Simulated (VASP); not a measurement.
A run of VASP 6.6.1 is set up as follows.

Contents of INCAR:

```
  PREC = Accurate
  ENCUT = 600
  EDIFF = 1E-6
  ISMEAR = 0
  SIGMA = 0.15
  LREAL = F
  LASPH = T
  NELM = 120
  ALGO = Normal
  ISIF = 2
  LWAVE = F
  LCHARG = T
  GGA = PE
  LELF = T
  LVHAR = T
  NBANDS = 36
  GGA_COMPAT = F
```

The input KPOINTS:

```
Automatic mesh
0
Gamma
  4 4 1
```

File POSCAR:

```
Be3Se2S
1.0
    3.5944385994      0.0000000000      0.0000000000
   -1.7972192997      3.1128751394      0.0000000000
    0.0000000000      0.0000000000     17.6668551299
Be Se S
6 4 2
Direct
    0.6666666667      0.3333333333      0.6200867140
    0.3333333333      0.6666666667      0.7915745535
    0.6666666667      0.3333333333      0.9631943596
    0.3333333333      0.6666666667      0.4631943596
    0.6666666667      0.3333333333      0.2915745535
    0.3333333333      0.6666666667      0.1200867140
    0.3333333333      0.6666666667      0.6645019212
    0.6666666667      0.3333333333      0.8356403230
    0.3333333333      0.6666666667      0.3356403230
    0.6666666667      0.3333333333      0.1645019212
    0.3333333333      0.6666666667      0.0000021288
    0.6666666667      0.3333333333      0.5000021288
```

Potentials or basis: VASP PAW PBE potentials, release 64 (Be, Se, S).

Command:

```console
$ cat potpaw_PBE.64/Be/POTCAR potpaw_PBE.64/Se/POTCAR potpaw_PBE.64/S/POTCAR > POTCAR
$ mpirun -np 1 vasp_std > vasp.out
```

**Question.** Estimate the band gap on the k mesh.

**Answer.** 3.26 eV (least direct gap 3.89 eV).

**Question.** Predict the largest force.

**Answer.** 0.055 eV/Å.

Forces on the atoms (eV/Å):
```
Be   0.000  0.000 -0.055
Be   0.000  0.000  0.027
Be   0.000  0.000  0.020
Be   0.000  0.000  0.020
Be   0.000  0.000  0.027
Be   0.000  0.000 -0.055
Se   0.000  0.000  0.020
Se   0.000  0.000 -0.045
Se   0.000  0.000 -0.045
Se   0.000  0.000  0.020
S    0.000  0.000  0.033
S    0.000  0.000  0.033
```

Caveat: the k points lie up to 0.50 Å⁻¹ apart. A k mesh can miss the band edges.

Time and hardware: the PBE single point behind this (12 atoms in its input) took 94 s of wall time on one MPI rank of Intel Xeon (Emerald Rapids). The host was shared, so the time is rough.
